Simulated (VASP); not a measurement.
A run of VASP 6.6.1 is set up as follows.

The input POSCAR:

```
BN
1.0
    2.5417718767      0.0000000000      0.0000000000
   -1.2708859383      2.2012390158      0.0000000000
    0.0000000000      0.0000000000      4.2046401028
B N
2 2
Direct
    0.6666666667      0.3333333333      0.0002269688
    0.3333333333      0.6666666667      0.5002269688
    0.6666666667      0.3333333333      0.3747730312
    0.3333333333      0.6666666667      0.8747730312
```

INCAR.step1

```
PREC = Accurate ; ENCUT = 1460
ISMEAR = 0 ; SIGMA = 0.01
LREAL = False ; LASPH = True
NELM = 120 ; NBANDS = 16
GGA = PE ; ALGO = Normal
EDIFF = 1E-5 ; LWAVE = True
LCHARG = False ; GGA_COMPAT = False
```

INCAR.step2

```
PREC = Accurate ; ENCUT = 1460
EDIFF = 1E-6 ; ISMEAR = 0
SIGMA = 0.01 ; LREAL = False
LASPH = True ; NELM = 120
ALGO = Normal ; ISIF = 2
LWAVE = False ; LCHARG = False
METAGGA = R2SCAN ; LMIXTAU = True
LUSE_VDW = True ; IVDW_NL = 2
BPARAM = 11.95 ; CPARAM = 0.0093
NBANDS = 16 ; ISTART = 1
GGA_COMPAT = False
```

Contents of KPOINTS:

```
regular mesh
0
Gamma
  12 12 6
```

Potentials or basis: VASP PAW PBE potentials, release 64 (B_h, N_h).

Run with:

```console
$ cat potpaw_PBE.64/B_h/POTCAR potpaw_PBE.64/N_h/POTCAR > POTCAR
$ cp INCAR.step1 INCAR
$ mpirun -np 1 vasp_std > vasp.out
$ cp INCAR.step2 INCAR
$ mpirun -np 1 vasp_std > vasp.out
```

(1) What does it give for the band gap on the k mesh?

(2) Predict the pressure.

## Answers

(1) 5.68 eV (least direct gap 8.99 eV).

(2) -0.5 GPa.

Caveat: the PAW data sets were made with another functional, which shifts forces and pressure a little.

The VASP run behind this (4 atoms in its input) took 6.2 min on one MPI rank of Intel Xeon Platinum 8259CL (Skylake/Cascade Lake). The host was shared, so the time is rough.
